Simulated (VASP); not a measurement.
## KBr: single point with LDA

Crystal: KBr.

```
K Br
1.0
     3.79822    0.00000    0.00000
     0.00000    3.79822    0.00000
     0.00000    0.00000    7.59645
K Br
2 2
Direct
  0.00000 0.00000 0.00000
  0.00000 0.00000 0.50000
  0.35457 0.50000 0.25000
  0.64543 0.50000 0.75000
```

This cell differs from its parent crystal: atoms displaced along a vibrational mode, the cell strained.

| Quantity | Value |
| --- | --- |
| Program | VASP 6.6.1 |
| Task | single point |
| Functional | LDA |
| Potentials or basis | VASP PAW LDA potentials, release 64 (K_sv, Br) |
| Cutoff | 520 eV |
| k mesh | 6 × 6 × 4 |
| Occupations | gaussian, width 0.05 eV |
| Spin | no spin polarisation |

- Pressure: 3.5 GPa
- Largest force: 0.714 eV/Å
- Band gap on the k mesh: 4.10 eV (least direct gap 4.26 eV)

Forces on the atoms (eV/Å):
```
K    0.000  0.000  0.000
K    0.000  0.000  0.000
Br   0.714  0.000  0.000
Br  -0.714  0.000  0.000
```

Stress tensor (GPa, compression positive):
```
2.28 0.00 0.00
0.00 4.43 0.00
0.00 0.00 3.67
```

Levels at points of the mesh, in eV from the valence-band top:
```
           k point  band 12  band 13  band 14  band 15  band 16  band 17  band 18  band 19  band 20  band 21
(0.00, 0.00, 0.00)    -0.55    -0.50    -0.45    -0.31    -0.16     4.10     5.16     6.02     6.50     6.66
(0.50, 0.00, 0.00)    -1.88    -1.49    -0.89    -0.49    -0.03     5.59     6.14     6.91     7.22     7.92
(0.00, 0.50, 0.00)    -1.68    -1.59    -0.75    -0.17    -0.05     5.11     6.23     6.35     6.90     7.52
(0.50, 0.50, 0.00)    -2.05    -1.86    -1.67    -1.61    -0.27     4.93     6.50     6.99     7.13     7.90
(0.00, 0.00, 0.50)    -1.67    -0.43    -0.43    -0.32    -0.32     5.38     5.38     6.13     6.13     6.68
(0.50, 0.00, 0.50)    -2.31    -1.03    -1.03    -0.27    -0.27     5.78     5.78     6.87     6.87     8.51
(0.00, 0.50, 0.50)    -2.19    -1.27    -1.27    -0.02    -0.02     5.95     5.95     6.75     6.75     8.44
(0.50, 0.50, 0.50)    -1.89    -1.85    -1.85    -1.11    -1.11     5.80     5.80     6.80     6.80     7.89
```

It took 2.9 min on 1 thread of Intel Xeon 8259CL, with other jobs on the host, peak memory 0.21 GiB.

Caveat: the cell differs from its parent crystal (atoms displaced along a vibrational mode, the cell strained); the cell stands under pressure. A k mesh can miss the band edges.
